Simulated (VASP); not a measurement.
Here is a VASP 6.6.1 calculation.

INCAR

```
ALGO     = Normal         # electronic algorithm
EDIFF    = 1E-6           # SCF threshold, eV
ENCUT    = 520            # plane-wave cutoff, eV
GGA      = PS             # functional
ISIF     = 2              # what is computed and relaxed
ISMEAR   = 0              # smearing method
LASPH    = T              # aspherical terms in the spheres
LCHARG   = T              # write CHGCAR
LELF     = T              # ELF
LREAL    = F              # projectors in reciprocal space
LVHAR    = T            
LWAVE    = F              # write WAVECAR
NBANDS   = 24             # bands
NELM     = 100            # most SCF steps
PREC     = Accurate       # precision mode
SIGMA    = 0.05           # smearing width, eV
```

KPOINTS

```
k-points
0
Gamma
  8 8 8
```

The input POSCAR:

```
Ra2BrN
1.0
    2.0964718179      1.2103985684      8.1139989167
   -2.0964718179      1.2103985684      8.1139989167
    0.0000000000     -2.4207971368      8.1139989167
Ra Br N
2 1 1
Direct
    0.2288754698      0.2288754698      0.2288754698
    0.7711245302      0.7711245302      0.7711245302
    0.0000000000      0.0000000000      0.0000000000
    0.5000000000      0.5000000000      0.5000000000
```

Potentials or basis: VASP PAW PBE potentials, release 64 (Ra_sv, Br, N).

Run with:

```sh
$ cat potpaw_PBE.64/Ra_sv/POTCAR potpaw_PBE.64/Br/POTCAR potpaw_PBE.64/N/POTCAR > POTCAR
$ mpirun -np 1 vasp_std > vasp.out
```

Problem. Predict the largest force.

Solution. 0.007 eV/Å.

Problem. Estimate the band gap on the k mesh.

Solution. 0.64 eV (least direct gap 0.88 eV).

Problem. What does it give for the pressure?

Solution. 0.0 GPa.

Stress tensor (GPa, compression positive):
```
0.01 0.00 0.00
0.00 0.01 0.00
0.00 0.00 0.13
```

Caveat: the PAW data sets were made with another functional, which shifts forces and pressure a little; spin-orbit coupling is left out, which moves the levels of the heavy elements. A k mesh can miss the band edges.

Timing: the PBEsol single point behind this (4 atoms in its input) took 12 min on one MPI rank of Intel Xeon Platinum 8259CL (Skylake/Cascade Lake). The host was shared, so the time is rough.
